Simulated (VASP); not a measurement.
# BN (P1) in VASP: further runs

Runs on BN. Level: PBE. Tasks: single point.

Program: VASP 6.6.1. These are calculated values, not measurements. Logs are shortened: lines on timing, memory, paths and dates and some standing lists are left out, and cuts for length are marked.

**1. The cell of the first run**

The typed cell holds 12 atoms: a = 2.554 Å, b = 2.554 Å, c = 12.691 Å, α = 91.15°, β = 87.69°, γ = 120.00°.

**2. Single point, PBE (the part above a cut slid along it)**

Contents of INCAR:

```
SYSTEM = BN
PREC = Accurate
ENCUT = 520
EDIFF = 1E-7
ISMEAR = 0
SIGMA = 0.05
LREAL = .False.
LASPH = .True.
NELM = 60
ALGO = Normal
ISIF = 2
LWAVE = .False.
LCHARG = .True.
GGA = PE
LELF = .True.
LVHAR = .True.
NBANDS = 36
```

Contents of KPOINTS:

```
regular mesh
0
Gamma
  10 10 2
  0 0 0
```

Contents of POSCAR:

```
BN
1.0
   -2.5539396017      0.0000000000      0.0000000000
    1.2769698009     -2.2117765748      0.0000000000
   -0.5107879203      0.0000000000     12.6805650000
B N
6 6
Direct
    0.2875250667      0.6666666667      0.2290413333
    0.2208584000      0.6666666667      0.5623746667
    0.1541917333      0.6666666667      0.8957080000
    0.6541917333      0.3333333333      0.0623746667
    0.5875250667      0.3333333333      0.3957080000
    0.5208584000      0.3333333333      0.7290413333
    0.3124882667      0.6666666667      0.1042253333
    0.2458216000      0.6666666667      0.4375586667
    0.1791549333      0.6666666667      0.7708920000
    0.4791549333      0.3333333333      0.9375586667
    0.6124882667      0.3333333333      0.2708920000
    0.5458216000      0.3333333333      0.6042253333
```

Potentials or basis: VASP PAW PBE potentials, release 64 (B, N).

Started as:

```
$ cat potpaw_PBE.64/B/POTCAR potpaw_PBE.64/N/POTCAR > POTCAR
$ mpirun -np 1 vasp_std > vasp.out
```

OUTCAR:

```text
SYSTEM = BN
   PREC = Accurate
   ENCUT = 520
   EDIFF = 1E-7
   ISMEAR = 0
   LREAL = .False.
   LASPH = .True.
   NELM = 60
   ISIF = 2
   GGA = PE

 ion  position               nearest neighbor table
   1  0.288  0.667  0.229-  11 1.57  11 1.57  11 1.57   7 1.58
   2  0.221  0.667  0.562-  12 1.57  12 1.57  12 1.57   8 1.58
   3  0.154  0.667  0.896-  10 1.57  10 1.57  10 1.57   9 1.58
   4  0.654  0.333  0.062-   7 1.57   7 1.57   7 1.57  10 1.66
   5  0.588  0.333  0.396-   8 1.57   8 1.57   8 1.57  11 1.58
   6  0.521  0.333  0.729-   9 1.57   9 1.57   9 1.57  12 1.58
   7  0.312  0.667  0.104-   4 1.57   4 1.57   4 1.57   1 1.58
   8  0.246  0.667  0.438-   5 1.57   5 1.57   5 1.57   2 1.58
   9  0.179  0.667  0.771-   6 1.57   6 1.57   6 1.57   3 1.58
  10  0.479  0.333  0.938-   3 1.57   3 1.57   3 1.57   4 1.66
  11  0.612  0.333  0.271-   1 1.57   1 1.57   1 1.57   5 1.58
  12  0.546  0.333  0.604-   2 1.57   2 1.57   2 1.57   6 1.58

  LATTYP: Found a base centered monoclinic cell.
 ALAT       =     2.5539396017
 B/A-ratio  =     1.7320508076
 C/A-ratio  =     4.9691262816
 COS(beta)  =    -0.0402485243

  Lattice vectors:

 A1 = (   1.2769698009,  -2.2117765748,   0.0000000000)
 A2 = (   1.2769698008,   2.2117765748,   0.0000000000)
 A3 = (  -0.5107879203,   0.0000000000,  12.6805650000)

Analysis of symmetry for initial positions (statically):
=====================================================================
 Subroutine PRICEL returns:
 Original cell was already a primitive cell.

 Routine SETGRP: Setting up the symmetry group for a
 base centered monoclinic supercell.

 Subroutine GETGRP returns: Found  1 space group operations
 (whereof  1 operations were pure point group operations)
 out of a pool of  4 trial point group operations.

The static configuration has the point symmetry C_1 .

Analysis of symmetry for dynamics (positions and initial velocities):
=====================================================================
 Subroutine PRICEL returns:
 Original cell was already a primitive cell.

 Routine SETGRP: Setting up the symmetry group for a
 base centered monoclinic supercell.

 Subroutine GETGRP returns: Found  1 space group operations
 (whereof  1 operations were pure point group operations)
 out of a pool of  4 trial point group operations.

The dynamic configuration has the point symmetry C_1 .

 Subroutine INISYM returns: Found  1 space group operations
 (whereof  1 operations are pure point group operations),
 and found     1 'primitive' translations

----------------------------------------------------------------------------------------

                                     Primitive cell

  volume of cell :      71.6293

  direct lattice vectors                    reciprocal lattice vectors
    -2.553939602  0.000000000  0.000000000    -0.391551938 -0.226062617 -0.015772168
     1.276969801 -2.211776575  0.000000000     0.000000000 -0.452125233  0.000000000
    -0.510787920  0.000000000 12.680565000     0.000000000  0.000000000  0.078860839

  length of vectors
     2.553939602  2.553939602 12.690848396     0.452400252  0.452125233  0.078860839

  position of ions in fractional coordinates (direct lattice)
     0.287525067  0.666666667  0.229041333
     0.220858400  0.666666667  0.562374667
     0.154191733  0.666666667  0.895708000
     0.654191733  0.333333333  0.062374667
     0.587525067  0.333333333  0.395708000
     0.520858400  0.333333333  0.729041333
     0.312488267  0.666666667  0.104225333
     0.245821600  0.666666667  0.437558667
     0.179154933  0.666666667  0.770892000
     0.479154933  0.333333333  0.937558667
     0.612488267  0.333333333  0.270892000
     0.545821600  0.333333333  0.604225333

  ion indices of the primitive-cell ions
   primitive index   ion index
                 1           1
                 2           2
                 3           3
                 4           4
                 5           5
                 6           6
                 7           7
                 8           8
                 9           9
                10          10
                11          11
                12          12

----------------------------------------------------------------------------------------

 KPOINTS: regular mesh

Automatic generation of k-mesh.
 Grid dimensions read from file:
 generate k-points for:   10   10    2

 Generating k-lattice:

  Cartesian coordinates                     Fractional coordinates (reciprocal lattice)
    -0.039155194 -0.022606262 -0.001577217     0.100000000  0.000000000  0.000000000
     0.000000000 -0.045212523  0.000000000     0.000000000  0.100000000  0.000000000
     0.000000000  0.000000000  0.039430420     0.000000000  0.000000000  0.500000000

  Length of vectors
     0.045240025  0.045212523  0.039430420

  Shift w.r.t. Gamma in fractional coordinates (k-lattice)
     0.000000000  0.000000000  0.000000000

 Subroutine IBZKPT returns following result:
 ===========================================

 Found    104 irreducible k-points:

 Following reciprocal coordinates:
            Coordinates               Weight
  0.000000  0.000000  0.000000      1.000000
  0.100000 -0.000000  0.000000      2.000000
 -0.100000  0.100000  0.000000      2.000000
  0.200000 -0.000000  0.000000      2.000000
 -0.200000  0.200000  0.000000      2.000000
  0.300000  0.000000  0.000000      2.000000
[... 16 lines left out ...]
 -0.400000  0.100000 -0.000000      2.000000
  0.400000 -0.300000  0.000000      2.000000
 [... further k-points ...]
   k-points           NKPTS =    104   k-points in BZ     NKDIM =    104   number of bands    NBANDS=     36
   number of dos      NEDOS =    301   number of ions     NIONS =     12
   total plane-waves  NPLWV =  38400
   dimension x,y,z NGX =    20 NGY =   20 NGZ =   96
   dimension x,y,z NGXF=    40 NGYF=   40 NGZF=  192
   ions per type =               6   6
   NGX,Y,Z   is equivalent  to a cutoff of  13.02, 13.02, 12.58 a.u.
   NGXF,Y,Z  is equivalent  to a cutoff of  26.04, 26.04, 25.15 a.u.
 SYSTEM =  BN
   PREC   = accura    normal or accurate (medium, high low for compatibility)
   ISTART =      0    job   : 0-new  1-cont  2-samecut
   ICHARG =      2    charge: 1-file 2-atom 10-const
   ISPIN  =      1    spin polarized calculation?
   LNONCOLLINEAR =      F non collinear calculations
   LSORBIT =      F    spin-orbit coupling
   LASPH  =      T    aspherical Exc in radial PAW
   ENCUT  =  520.0 eV  38.22 Ry    6.18 a.u.   4.75  4.75 23.60*2*pi/ulx,y,z
   NELM   =     60;   NELMIN=  2; NELMDL= -5     # of ELM steps
   EDIFF  = 0.1E-06   stopping-criterion for ELM
   LREAL  =      F    real-space projection
   EDIFFG = 0.1E-05   stopping-criterion for IOM
   NSW    =      0    number of steps for IOM
   IBRION =     -1    ionic relax: 0-MD 1-quasi-New 2-CG
   NFREE  =      0    steps in history (QN), initial steepest desc. (CG)
   ISIF   =      2    stress and relaxation
   ISYM   =      2    0-nonsym 1-usesym 2-fastsym
   POTIM  = 0.5000    time-step for ionic-motion
   TEBEG  =    0.0;   TEEND  =   0.0 temperature during run
   PSTRESS=    0.0 pullay stress
   NELECT =      48.0000    total number of electrons
   NUPDOWN=      -1.0000    fix difference up-down
   EMIN   =  10.00;   EMAX   =-10.00  energy-range for DOS
   EFERMI =   0.00;   METHOD = LEGACY
   ISMEAR =     0;   SIGMA  =   0.05  broadening in eV -4-tet -1-fermi 0-gaus
   EFERMI_NEDOS =   21; number of points for ismear=-14 and -15
   IALGO  =     38    algorithm
   IMIX   =      4    mixing-type and parameters
     AMIX     =   0.40;   BMIX     =  1.00
     AMIX_MAG =   1.60;   BMIX_MAG =  1.00
  volume/ion in A,a.u.               =       5.97        40.28
  Fermi-wavevector in a.u.,A,eV,Ry     =   1.432600  2.707222 27.923836  2.052344
  Thomas-Fermi vector in A             =   2.552210
   LORBIT       =      0    0 simple, 1 ext, 2 COOP (PROOUT), +10 PAW based schemes
   GGA     = PE    functional components
   LHFCALC =     F    Hartree Fock is set to
   AEXX    =    0.0000 exact exchange contribution
   IVDW    =     0    specifies the selected vdW correction
   LEPSILON=     F    determine dielectric tensor
   LRPA    =     F    only Hartree local field effects (RPA)
 non-spin polarized calculation
 Gauss-broadening in eV      SIGMA  =   0.05
  energy-cutoff  :      520.00
  volume of cell :       71.63
 maximum number of plane-waves:      1950
   NGX =  9   NGY =  9   NGZ = 47

 number of electron      47.9999995 magnetization

 Free energy of the ion-electron system (eV)
  ---------------------------------------------------
  ext. energy  EPLUGINS =         0.00000000
  ---------------------------------------------------
  free energy    TOTEN  =      -103.76310169 eV

  energy without entropy =     -103.76310169  energy(sigma->0) =     -103.76310169

 E-fermi :   7.8909     XC(G=0): -12.7726

 val. band max:        7.6005037305   @ k =   0.0000   0.0000   0.0000
 cond. band min:      12.5521355183   @ k =   0.5000   0.0000  -0.0000
 fundamental gap:      4.9516317878
 Fermi energy:         7.8908739734

 k-point     1 :       0.0000    0.0000    0.0000
  band No.  band energies     occupation
      1     -12.8562      2.00000
      2     -12.2185      2.00000
      3     -12.1527      2.00000
      4     -10.4026      2.00000
      5     -10.3321      2.00000
      6      -8.7253      2.00000
[... 28 lines left out ...]
     35      16.9317      0.00000
     36      17.4014      0.00000

 k-point     2 :       0.1000   -0.0000    0.0000
  band No.  band energies     occupation
      1     -12.6408      2.00000
      2     -12.0168      2.00000
      3     -11.9316      2.00000
      4     -10.2300      2.00000
      5     -10.1150      2.00000
      6      -8.5590      2.00000
[... 28 lines left out ...]
     35      17.5614      0.00000
     36      17.6890      0.00000
[... 817 lines left out ...]
     35      19.0627      0.00000
     36      19.2726      0.00000

 k-point    24 :       0.4000   -0.3000    0.0000
  band No.  band energies     occupation
      1     -10.2151      2.00000
      2      -9.7500      2.00000
      3      -9.5268      2.00000
      4      -8.3846      2.00000
      5      -8.0492      2.00000
      6      -7.2003      2.00000
[... 28 lines left out ...]
     35      18.9590      0.00000
     36      19.2995      0.00000

 [... further k-points ...]
[... 5 lines left out ...]
  --------------------------------------------------------------------------------------
  -------------------------------------------------------------------------------------
  Total       -1.1482073      0.4467109      0.8445491     -0.5712384     -0.6807304      5.2845183
  in kB      -25.6826837      9.9918680     18.8905679    -12.7772527    -15.2263294    118.2021866
  external PRESSURE =       1.0665841 kB  Pullay stress =       0.0000000 kB

 VOLUME and BASIS-vectors are now :
 -----------------------------------------------------------------------------
  energy-cutoff  :      520.00
  volume of cell :       71.63
      direct lattice vectors                 reciprocal lattice vectors
    -2.553939602  0.000000000  0.000000000    -0.391551938 -0.226062617 -0.015772168
     1.276969801 -2.211776575  0.000000000     0.000000000 -0.452125233  0.000000000
    -0.510787920  0.000000000 12.680565000     0.000000000  0.000000000  0.078860839

 POSITION                                       TOTAL-FORCE (eV/Angst)
 -----------------------------------------------------------------------------------
      0.00000     -1.47452      2.90437         0.148481     -0.062455      0.131180
      0.00000     -1.47452      7.13123        -0.001129     -0.000018      0.073654
      0.00000     -1.47452     11.35808        -0.117868     -0.196547      0.013273
     -1.27697     -0.73726      0.79095         2.358547      0.067283      0.004375
     -1.27697     -0.73726      5.01780         0.002212     -0.003945      0.075460
     -1.27697     -0.73726      9.24466        -0.023696      0.002441      0.078886
      0.00000     -1.47452      1.32164         0.240586     -0.259381      0.177520
      0.00000     -1.47452      5.54849         0.001026     -0.000045     -0.073548
      0.00000     -1.47452      9.77535        -0.138807      0.018601     -0.143799
     -1.27697     -0.73726     11.88877        -2.474603      0.443576     -0.192172
     -1.27697     -0.73726      3.43506         0.007650     -0.009656     -0.068447
     -1.27697     -0.73726      7.66192        -0.002399      0.000147     -0.076381
 -----------------------------------------------------------------------------------
    total drift:                                0.000006     -0.000005      0.000032

  FREE ENERGIE OF THE ION-ELECTRON SYSTEM (eV)
  ---------------------------------------------------
  free  energy   TOTEN  =      -103.7631016878 eV

  energy  without entropy=     -103.7631016878  energy(sigma->0) =     -103.76310169
```

Wall time 4.1 min (1 thread of Intel Xeon Platinum 8259CL at 2.50GHz (Skylake/Cascade Lake), shared host); peak memory 0.31 GiB.

Results:

| Property | Result |
| --- | --- |
| Free energy | -103.7631 eV |
| Pressure | 0.1 GPa |
| Largest force | 2.521 eV/Å |
| Band gap on the k mesh | 4.95 eV (least direct gap 7.09 eV) |

Forces in eV/Å, atoms in the order of the input:
```
B    0.148 -0.062  0.131
B   -0.001  0.000  0.074
B   -0.118 -0.197  0.013
B    2.359  0.067  0.004
B    0.002 -0.004  0.075
B   -0.024  0.002  0.079
N    0.241 -0.259  0.178
N    0.001  0.000 -0.074
N   -0.139  0.019 -0.144
N   -2.475  0.444 -0.192
N    0.008 -0.010 -0.068
N   -0.002  0.000 -0.076
```

Stress tensor (GPa, compression positive):
```
-2.57 -1.28 11.82
-1.28  1.00 -1.52
11.82 -1.52  1.89
```

Caveat: the cell differs from its parent crystal (the part above a cut slid along it); forces of over 1 eV/Å act on the atoms, so gaps and moduli don't describe the material at rest. A k mesh can miss the band edges.

**3. Single point, PBE (the part above a cut slid along it)**

Contents of INCAR:

```
  PREC = Accurate
  ENCUT = 520
  EDIFF = 1E-6
  ISMEAR = 0
  SIGMA = 0.05
  LREAL = F
  LASPH = T
  NELM = 60
  ALGO = Normal
  ISIF = 2
  LWAVE = F
  LCHARG = F
  GGA = PE
  NBANDS = 36
```

Contents of KPOINTS:

```
Automatic mesh
0
Gamma
  10 10 2
```

Contents of POSCAR:

```
BN
1.0
   -2.5539396017      0.0000000000      0.0000000000
    1.2769698009     -2.2117765748      0.0000000000
   -1.0215758407      0.0000000000     12.6805650000
B N
6 6
Direct
    0.2417168000      0.6666666667      0.2290413333
    0.1083834667      0.6666666667      0.5623746667
   -0.0249498667      0.6666666667      0.8957080000
    0.6417168000      0.3333333333      0.0623746667
    0.5083834667      0.3333333333      0.3957080000
    0.3750501333      0.3333333333      0.7290413333
    0.2916432000      0.6666666667      0.1042253333
    0.1583098667      0.6666666667      0.4375586667
    0.0249765333      0.6666666667      0.7708920000
    0.2916432000      0.3333333333      0.9375586667
    0.5583098667      0.3333333333      0.2708920000
    0.4249765333      0.3333333333      0.6042253333
```

Potentials or basis: VASP PAW PBE potentials, release 64 (B, N).

Started as:

```
$ cat potpaw_PBE.64/B/POTCAR potpaw_PBE.64/N/POTCAR > POTCAR
$ mpirun -np 1 vasp_std > vasp.out
```

Wall time 4 min (1 thread of Intel Xeon Platinum 8259CL at 2.50GHz (Skylake/Cascade Lake), shared host); peak memory 0.31 GiB.

It converged, with:

```
Free energy            : -102.1311 eV
Pressure               : 1.1 GPa
Largest force          : 3.303 eV/Å
Band gap on the k mesh : 2.88 eV (least direct gap 3.99 eV)
```

Forces in eV/Å, atoms in the order of the input:
```
B    0.135 -0.247  0.339
B   -0.001  0.000  0.171
B   -0.061 -0.607  0.004
B    2.239  0.178  0.845
B    0.002 -0.018  0.174
B   -0.024  0.006  0.195
N    0.318 -0.889  0.735
N    0.001 -0.002 -0.171
N   -0.141  0.082 -0.397
N   -2.474  1.536 -1.560
N    0.010 -0.040 -0.155
N   -0.003  0.001 -0.180
```

Stress tensor (GPa, compression positive):
```
-8.80 -1.39 11.61
-1.39  2.00 -5.98
11.61 -5.98  9.99
```

Levels at points of the mesh, in eV from the valence-band top:
```tsv
k point	band 20	band 21	band 22	band 23	band 24	band 25	band 26	band 27	band 28	band 29
(0.00, 0.00, 0.00)	-0.74	-0.63	-0.33	-0.22	0.00	6.67	7.83	8.06	8.35	8.56
(0.50, 0.00, 0.00)	-3.77	-3.61	-3.13	-2.48	-1.11	2.88	6.21	6.38	6.63	6.94
(0.50, 0.50, 0.00)	-3.81	-3.59	-3.13	-2.44	-1.33	3.48	6.18	6.45	6.61	6.91
(0.00, 0.50, 0.00)	-3.96	-3.50	-2.86	-2.63	-2.37	4.67	6.15	6.37	6.48	6.66
(0.00, 0.00, 0.50)	-0.92	-0.70	-0.53	-0.22	-0.21	6.72	7.87	8.03	8.39	8.61
(0.50, 0.00, 0.50)	-3.86	-3.78	-3.06	-2.49	-1.18	2.95	6.23	6.46	6.67	6.85
(0.50, 0.50, 0.50)	-3.85	-3.73	-3.01	-2.48	-1.33	3.47	6.15	6.39	6.65	6.91
(0.00, 0.50, 0.50)	-3.76	-3.44	-3.27	-2.63	-2.36	4.69	6.18	6.37	6.55	6.89
```

Caveat: the cell differs from its parent crystal (the part above a cut slid along it); the stress differs along the axes, from -9 to 10 GPa; forces of over 1 eV/Å act on the atoms, so gaps and moduli don't describe the material at rest. A k mesh can miss the band edges.
